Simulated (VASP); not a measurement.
Write the native input for VASP 6.6.1 that does the following.

| Item | Value |
| --- | --- |
| Task | single point |
| Functional | PBEsol |
| Dispersion | D3(BJ) |
| Potentials or basis | VASP PAW PBE potentials, release 64 (Te, W_sv) |
| Cutoff | 400 eV |
| k mesh | 12 × 12 × 1 |
| Occupations | gaussian, width 0.04 eV |
| Spin | no spin polarisation |
| Dipole correction | yes |
| Further INCAR settings | ALGO = Normal; EDIFF = 1e-06; NBANDS = 20; NELMDL = -8 |

The structure of Te2W lies in POSCAR:

```
Te2W
1.0
    3.3972275462      0.0000000000      0.0000000000
   -1.6986137731      2.9420853575      0.0000000000
    0.0000000000      0.0000000000     25.3200000000
Te W
2 1
Direct
    0.6666666667      0.3333333333      0.3015567349
    0.6666666667      0.3333333333      0.4471785775
    0.3333333333      0.6666666667      0.3743495250
```

One way to write it, as run:

INCAR

```
SYSTEM = Te2W
PREC = Accurate
ENCUT = 400
EDIFF = 1E-6
ISMEAR = 0
SIGMA = 0.04
LREAL = .False.
LASPH = .True.
NELM = 120
ALGO = Normal
ISIF = 2
LWAVE = .False.
LCHARG = .False.
LDIPOL = .True.
IDIPOL = 3
DIPOL = 0.5 0.5 0.374
GGA = PS
IVDW = 12
NBANDS = 20
GGA_COMPAT = .False.
NELMDL = -8
```

KPOINTS

```
regular mesh
0
Gamma
  12 12 1
  0 0 0
```

Potentials or basis: VASP PAW PBE potentials, release 64 (Te, W_sv).

Command:

```console
$ cat potpaw_PBE.64/Te/POTCAR potpaw_PBE.64/W_sv/POTCAR > POTCAR
$ mpirun -np 1 vasp_std > vasp.out
```

It gave:

* Largest force: 0.089 eV/Å
* Band gap on the k mesh: 1.27 eV (least direct gap 1.56 eV)
* Dispersion energy per atom: -0.371 eV

Caveat: the PAW data sets were made with another functional, which shifts forces and pressure a little; spin-orbit coupling is left out, which moves the levels of the heavy elements.

It took 84 s on 1 thread of Intel Xeon 8481C, with other jobs on the host, peak memory 0.32 GiB.
